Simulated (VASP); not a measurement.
# SiGe6 (P-62m) in VASP: single point with PBE

Aim: the single point of SiGe6 with PBE.

All numbers are computed with VASP 6.6.1; they aren't measurements. Logs are shortened: lines on timing, memory, paths and dates and some standing lists are left out, and cuts for length are marked.

**1. The cell of the first run**

Symmetry: P-62m, No. 189, hexagonal system. Conventional cell: a = 5.443 Å, b = 5.443 Å, c = 5.385 Å, α = 90.00°, β = 90.00°, γ = 120.00°. Within 3.2 Å of Si (site symmetry -62m) lie 8 Ge at 2.45 to 3.00 Å. Ge (site symmetry m2m) has 2 Si at 2.45 to 3.00 Å and 8 Ge at 2.76 to 3.13 Å within 3.2 Å. Within 3.7 Å of Ge (site symmetry -62m) lie 2 Si at 2.69 Å and 12 Ge at 3.14 to 3.64 Å. Ge (site symmetry -6) has 12 Ge at 3.13 to 3.14 Å and 6 Si at 4.14 Å within 4.2 Å.

The cell was generated, and may not be a known phase.

**2. Single point, PBE**

The input, INCAR:

```
SYSTEM = SiGe6
  PREC = Accurate
  ENCUT = 500
  EDIFF = 1E-6
  ISMEAR = 0
  SIGMA = 0.2
  LREAL = .FALSE.
  LASPH = .TRUE.
  NELM = 120
  ALGO = Normal
  ISIF = 2
  LWAVE = .FALSE.
  LCHARG = .FALSE.
  GGA = PE
  NBANDS = 53
  GGA_COMPAT = .FALSE.
```

The input, KPOINTS:

```
Automatic mesh
0
G
  4 4 3
  0 0 0
```

The input, POSCAR:

```
SiGe6
1.0
    5.4430052784     -0.0000000033      0.0000000000
   -2.7215026363      4.7137808456      0.0000000000
    0.0000000000      0.0000000000      5.3847788216
Si Ge
1 6
Direct
    0.0000000000      0.0000000000      0.5000000000
    0.5504989899      0.0000000000      0.5000000000
    0.0000000000      0.5504989899      0.5000000000
    0.4495010101      0.4495010101      0.5000000000
    0.0000000000      0.0000000000      0.0000000000
    0.3333333333      0.6666666667      0.0000000000
    0.6666666667      0.3333333333      0.0000000000
```

Potentials or basis: VASP PAW PBE potentials, release 64 (Si, Ge_d).

On the command line:

```console
$ cat potpaw_PBE.64/Si/POTCAR potpaw_PBE.64/Ge_d/POTCAR > POTCAR
$ mpirun -np 1 vasp_std > vasp.out
```

OUTCAR:

```text
SYSTEM = SiGe6
   PREC = Accurate
   ENCUT = 500
   EDIFF = 1E-6
   ISMEAR = 0
   LREAL = .FALSE.
   LASPH = .TRUE.
   NELM = 120
   ISIF = 2
   GGA = PE

 ion  position               nearest neighbor table
   1  0.000  0.000  0.500-   3 2.45   4 2.45   2 2.45   5 2.69   5 2.69   3 3.00   4 3.00   2 3.00

   2  0.550  0.000  0.500-   1 2.45   4 2.76   4 2.76   3 2.76   3 2.76   1 3.00
   3  0.000  0.550  0.500-   1 2.45   2 2.76   2 2.76   4 2.76   4 2.76   1 3.00
   4  0.450  0.450  0.500-   1 2.45   2 2.76   2 2.76   3 2.76   3 2.76   1 3.00
   5  0.000  0.000  0.000-   1 2.69   1 2.69
   6  0.333  0.667  0.000-
   7  0.667  0.333  0.000-

  LATTYP: Found a hexagonal cell.
 ALAT       =     5.4430052784
 C/A-ratio  =     0.9893025169

  Lattice vectors:

 A1 = (   5.4430052784,  -0.0000000033,   0.0000000000)
 A2 = (  -2.7215026363,   4.7137808456,   0.0000000000)
 A3 = (   0.0000000000,   0.0000000000,   5.3847788216)

Analysis of symmetry for initial positions (statically):
=====================================================================
 Subroutine PRICEL returns:
 Original cell was already a primitive cell.

 Routine SETGRP: Setting up the symmetry group for a
 hexagonal supercell.

 Subroutine GETGRP returns: Found 12 space group operations
 (whereof 12 operations were pure point group operations)
 out of a pool of 24 trial point group operations.

The static configuration has the point symmetry D_3h.

Analysis of symmetry for dynamics (positions and initial velocities):
=====================================================================
 Subroutine PRICEL returns:
 Original cell was already a primitive cell.

 Routine SETGRP: Setting up the symmetry group for a
 hexagonal supercell.

 Subroutine GETGRP returns: Found 12 space group operations
 (whereof 12 operations were pure point group operations)
 out of a pool of 24 trial point group operations.

The dynamic configuration has the point symmetry D_3h.

 Subroutine INISYM returns: Found 12 space group operations
 (whereof 12 operations are pure point group operations),
 and found     1 'primitive' translations

----------------------------------------------------------------------------------------

                                     Primitive cell

  volume of cell :     138.1580

  direct lattice vectors                    reciprocal lattice vectors
     5.443005278 -0.000000003  0.000000000     0.183722034  0.106071966  0.000000000
    -2.721502636  4.713780846  0.000000000     0.000000000  0.212143931  0.000000000
     0.000000000  0.000000000  5.384778822     0.000000000  0.000000000  0.185708649

  length of vectors
     5.443005278  5.443005278  5.384778822     0.212143931  0.212143931  0.185708649

  position of ions in fractional coordinates (direct lattice)
     0.000000000  0.000000000  0.500000000
     0.550498990  1.000000000  0.500000000
     0.000000000  0.550498990  0.500000000
     0.449501010  0.449501010  0.500000000
     0.000000000  0.000000000  0.000000000
     0.333333333  0.666666667  0.000000000
     0.666666667  0.333333333  0.000000000

  ion indices of the primitive-cell ions
   primitive index   ion index
                 1           1
                 2           2
                 3           3
                 4           4
                 5           5
                 6           6
                 7           7

----------------------------------------------------------------------------------------

 KPOINTS: Automatic mesh

Automatic generation of k-mesh.
 Grid dimensions read from file:
 generate k-points for:    4    4    3

 Generating k-lattice:

  Cartesian coordinates                     Fractional coordinates (reciprocal lattice)
     0.045930508  0.026517991  0.000000000     0.250000000  0.000000000  0.000000000
     0.000000000  0.053035983  0.000000000    -0.000000000  0.250000000  0.000000000
     0.000000000  0.000000000  0.061902883     0.000000000  0.000000000  0.333333333

  Length of vectors
     0.053035983  0.053035983  0.061902883

  Shift w.r.t. Gamma in fractional coordinates (k-lattice)
     0.000000000  0.000000000  0.000000000

 Subroutine IBZKPT returns following result:
 ===========================================

 Found      8 irreducible k-points:

 Following reciprocal coordinates:
            Coordinates               Weight
  0.000000  0.000000  0.000000      1.000000
  0.250000 -0.000000  0.000000      6.000000
  0.500000 -0.000000  0.000000      3.000000
  0.250000  0.250000  0.000000      6.000000
  0.000000  0.000000  0.333333      2.000000
  0.250000 -0.000000  0.333333     12.000000
  0.500000 -0.000000  0.333333      6.000000
  0.250000  0.250000  0.333333     12.000000
   k-points           NKPTS =      8   k-points in BZ     NKDIM =      8   number of bands    NBANDS=     53
   number of dos      NEDOS =    301   number of ions     NIONS =      7
   total plane-waves  NPLWV =  64000
   dimension x,y,z NGX =    40 NGY =   40 NGZ =   40
   dimension x,y,z NGXF=    80 NGYF=   80 NGZF=   80
   ions per type =               1   6
   NGX,Y,Z   is equivalent  to a cutoff of  12.22, 12.22, 12.35 a.u.
   NGXF,Y,Z  is equivalent  to a cutoff of  24.43, 24.43, 24.70 a.u.
 SYSTEM =  SiGe6
   PREC   = accura    normal or accurate (medium, high low for compatibility)
   ISTART =      0    job   : 0-new  1-cont  2-samecut
   ICHARG =      2    charge: 1-file 2-atom 10-const
   ISPIN  =      1    spin polarized calculation?
   LNONCOLLINEAR =      F non collinear calculations
   LSORBIT =      F    spin-orbit coupling
   LASPH  =      T    aspherical Exc in radial PAW
   ENCUT  =  500.0 eV  36.75 Ry    6.06 a.u.   9.92  9.92  9.82*2*pi/ulx,y,z
   NELM   =    120;   NELMIN=  2; NELMDL= -5     # of ELM steps
   EDIFF  = 0.1E-05   stopping-criterion for ELM
   LREAL  =      F    real-space projection
   EDIFFG = 0.1E-04   stopping-criterion for IOM
   NSW    =      0    number of steps for IOM
   IBRION =     -1    ionic relax: 0-MD 1-quasi-New 2-CG
   NFREE  =      0    steps in history (QN), initial steepest desc. (CG)
   ISIF   =      2    stress and relaxation
   ISYM   =      2    0-nonsym 1-usesym 2-fastsym
   POTIM  = 0.5000    time-step for ionic-motion
   TEBEG  =    0.0;   TEEND  =   0.0 temperature during run
   PSTRESS=    0.0 pullay stress
   NELECT =      88.0000    total number of electrons
   NUPDOWN=      -1.0000    fix difference up-down
   EMIN   =  10.00;   EMAX   =-10.00  energy-range for DOS
   EFERMI =   0.00;   METHOD = LEGACY
   ISMEAR =     0;   SIGMA  =   0.20  broadening in eV -4-tet -1-fermi 0-gaus
   EFERMI_NEDOS =   21; number of points for ismear=-14 and -15
   IALGO  =     38    algorithm
   IMIX   =      4    mixing-type and parameters
     AMIX     =   0.40;   BMIX     =  1.00
     AMIX_MAG =   1.60;   BMIX_MAG =  1.00
  volume/ion in A,a.u.               =      19.74       133.19
  Fermi-wavevector in a.u.,A,eV,Ry     =   1.408566  2.661803 26.994732  1.984057
  Thomas-Fermi vector in A             =   2.530710
   LORBIT       =      0    0 simple, 1 ext, 2 COOP (PROOUT), +10 PAW based schemes
   GGA     = PE    functional components
   LHFCALC =     F    Hartree Fock is set to
   AEXX    =    0.0000 exact exchange contribution
   IVDW    =     0    specifies the selected vdW correction
   LEPSILON=     F    determine dielectric tensor
   LRPA    =     F    only Hartree local field effects (RPA)
 non-spin polarized calculation
 Gauss-broadening in eV      SIGMA  =   0.20
  energy-cutoff  :      500.00
  volume of cell :      138.16
 maximum number of plane-waves:      3542
 NGX is ok and might be reduce to    40

 number of electron      87.9999919 magnetization

 Free energy of the ion-electron system (eV)
  ---------------------------------------------------
  ext. energy  EPLUGINS =         0.00000000
  ---------------------------------------------------
  free energy    TOTEN  =       -29.71881074 eV

  energy without entropy =      -29.66798025  energy(sigma->0) =      -29.69339549

 E-fermi :   6.3173     XC(G=0): -10.8446

 val. band max:        6.2292972828   @ k =   0.2500  -0.0000   0.3333
 cond. band min:       6.4441404556   @ k =   0.5000  -0.0000   0.0000
 fundamental gap:      0.2148431727
 Fermi energy:         6.3173315090

 k-point     1 :       0.0000    0.0000    0.0000
  band No.  band energies     occupation
      1     -18.5677      2.00000
      2     -18.5205      2.00000
      3     -18.5205      2.00000
      4     -18.5148      2.00000
      5     -18.4698      2.00000
      6     -18.4698      2.00000
[... 45 lines left out ...]
     52      11.5602      0.00000
     53      11.5602      0.00000

 k-point     2 :       0.2500   -0.0000    0.0000
  band No.  band energies     occupation
      1     -18.5611      2.00000
      2     -18.5151      2.00000
      3     -18.5071      2.00000
      4     -18.4965      2.00000
      5     -18.4708      2.00000
      6     -18.4644      2.00000
[... 45 lines left out ...]
     52      11.3395      0.00000
     53      11.8420      0.00000

 k-point     3 :       0.5000   -0.0000    0.0000
  band No.  band energies     occupation
      1     -18.5477      2.00000
      2     -18.4977      2.00000
      3     -18.4970      2.00000
      4     -18.4829      2.00000
      5     -18.4731      2.00000
      6     -18.4625      2.00000
[... 45 lines left out ...]
     52      10.1911      0.00000
     53      10.7060      0.00000
[... 169 lines left out ...]
 k-point     7 :       0.5000   -0.0000    0.3333
  band No.  band energies     occupation
      1     -18.5476      2.00000
      2     -18.5047      2.00000
      3     -18.4978      2.00000
      4     -18.4820      2.00000
      5     -18.4772      2.00000
      6     -18.4660      2.00000
[... 45 lines left out ...]
     52       9.4836      0.00000
     53       9.8021      0.00000

 k-point     8 :       0.2500    0.2500    0.3333
  band No.  band energies     occupation
      1     -18.5424      2.00000
      2     -18.5111      2.00000
      3     -18.5036      2.00000
      4     -18.4806      2.00000
      5     -18.4711      2.00000
      6     -18.4686      2.00000
[... 45 lines left out ...]
     52       9.9432      0.00000
     53      10.4905      0.00000

------------------------ aborting loop because EDIFF is reached ----------------------------------------

  FORCE on cell =-STRESS in cart. coord.  units (eV):
  Direction    XX          YY          ZZ          XY          YZ          ZX
  --------------------------------------------------------------------------------------
  -------------------------------------------------------------------------------------
  Total        0.1726337      0.1726337      0.3943964      0.0000000      0.0000000      0.0000000
  in kB        2.0019816      2.0019816      4.5736983      0.0000000      0.0000000      0.0000000
  external PRESSURE =       2.8592205 kB  Pullay stress =       0.0000000 kB

 VOLUME and BASIS-vectors are now :
 -----------------------------------------------------------------------------
  energy-cutoff  :      500.00
  volume of cell :      138.16
      direct lattice vectors                 reciprocal lattice vectors
     5.443005278 -0.000000003  0.000000000     0.183722034  0.106071966  0.000000000
    -2.721502636  4.713780846  0.000000000     0.000000000  0.212143931  0.000000000
     0.000000000  0.000000000  5.384778822     0.000000000  0.000000000  0.185708649

 POSITION                                       TOTAL-FORCE (eV/Angst)
 -----------------------------------------------------------------------------------
      0.00000      0.00000      2.69239        -0.000000      0.000000     -0.000000
      2.99637     -0.00000      2.69239        -0.000987      0.000000     -0.000000
     -1.49818      2.59493      2.69239         0.000494     -0.000855     -0.000000
      1.22332      2.11885      2.69239         0.000494      0.000855      0.000000
      0.00000      0.00000      0.00000        -0.000000     -0.000000     -0.000000
      0.00000      3.14252      0.00000        -0.000000      0.000000     -0.000000
      2.72150      1.57126      0.00000        -0.000000      0.000000     -0.000000
 -----------------------------------------------------------------------------------
    total drift:                                0.000001      0.000001      0.000000

  FREE ENERGIE OF THE ION-ELECTRON SYSTEM (eV)
  ---------------------------------------------------
  free  energy   TOTEN  =       -29.7188107352 eV

  energy  without entropy=      -29.6679802537  energy(sigma->0) =      -29.69339549
```

Run time: 64 s. Hardware: 1 thread of Intel Xeon (Emerald Rapids), shared host; peak memory 0.25 GiB.

Results:

| Quantity | Value |
| --- | --- |
| Free energy | -29.7188 eV |
| Pressure | 0.3 GPa |
| Band gap on the k mesh | zero (bands 44 and 45 overlap by 1.96 eV) |

Stress tensor (GPa, compression positive):
```
0.20 0.00 0.00
0.00 0.20 0.00
0.00 0.00 0.46
```

Caveat: the k points lie up to 0.39 Å⁻¹ apart, too coarse for converged energies and pressures of a metal.

The gap in the log of VASP goes by the Fermi energy; the results here count the filled bands.